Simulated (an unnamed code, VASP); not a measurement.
B in VASP and in the unnamed code

```xyz
4
Lattice="0.9300 -2.9212 0.0000 0.9300 2.9212 0.0000 0.0000 0.0000 4.8417" Properties=species:S:1:pos:R:3 pbc="T T T"
B     0.9300   -0.7603    2.8268
B     0.9300   -2.1609    0.4059
B     0.9300    2.1609    4.4359
B     0.9300    0.7603    2.0150
```

Change from the starting cell: the structure that the rattled lonsdaleite type (P6_3/mmc, No. 194) fell into.

Alike in both runs: task relaxation of cell and atoms; functional PBEsol; k mesh 26 × 26 × 10; occupations gaussian, width 0.1 eV; no spin polarisation.

|  | VASP | unnamed code |
| --- | --- | --- |
| version | VASP 6.6.1 | unnamed code |
| potentials or method | VASP PAW PBE potentials, release 64 (B) | scalar-relativistic, plane waves, PAW |
| plane-wave cutoff (eV) | 600 | 420 |
| valence electrons in the cell | 12 | 12 |

```csv
,VASP,unnamed code,unnamed code less VASP
"gap on the k mesh at the Fermi level, each at its own relaxed structure (eV)",none,none,-
relaxed volume (Å³/atom),6.58,6.58,-0.002
relaxed length of the cell vector where the two differ most in proportion (Å),3.072,3.071,-0.0009
```

VASP's potentials were made for PBE, not for PBEsol. A gap of «none» marks a metal or a gap that the smearing closes.
